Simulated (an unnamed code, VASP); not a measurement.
One calculation of KCd2P2, two programs

```
K Cd P
1.0
     5.84234    0.00000    0.00000
    -2.92117    5.05962    0.00000
     0.00000    0.00000    4.95326
K Cd P
1 2 2
Direct
  0.00000 0.00000 0.00000
  0.33333 0.66667 0.50000
  0.66667 0.33333 0.50000
  0.33333 0.66667 0.00000
  0.66667 0.33333 0.00000
```

Alike in both runs: functional PBE; k mesh 6 × 6 × 4; occupations gaussian, width 0.1 eV; no spin polarisation.

The unnamed code relaxed the structure, and its values are those at the end. VASP's run is a single point on that final structure, the one shown.

|  | VASP | unnamed code |
| --- | --- | --- |
| version | VASP 6.6.1 | unnamed code |
| potentials or method | VASP PAW PBE potentials, release 64 (K_sv, Cd, P) | scalar-relativistic, plane waves, PAW |
| plane-wave cutoff (eV) | 500 | 420 |
| valence electrons in the cell | 43 | 59 |

|  | VASP | unnamed code | unnamed code less VASP |
| --- | --- | --- | --- |
| gap on the k mesh at the Fermi level (eV) | none | none | - |
| pressure (GPa) | 0.3 | 0.1 | -0.19 |

A gap of «none» marks a metal or a gap that the smearing closes. VASP's potentials hold 43 valence electrons a cell and the unnamed code's 59, so a difference there can come from the potentials and not from the codes.

Time and hardware:

|  | unnamed code | VASP |
| --- | --- | --- |
| wall time | 26 s | not given |
| run on | 1 thread | 1 core |
| processor | Intel Xeon 6975P-C (Granite Rapids) | Intel Xeon Platinum 8375C (Ice Lake) |
| launch command | `dft run input.yaml --threads 1 --pin off --max-ram 2560MiB --backend cpu --events-out ev --progress --plain --runs-dir out` | `mpirun -np 1 vasp_std > vasp.out` |

Each time is that of a single run on a shared host, so it is rough. The unnamed code's time covers its whole relaxation, of 8 steps. The unnamed code was a development build.
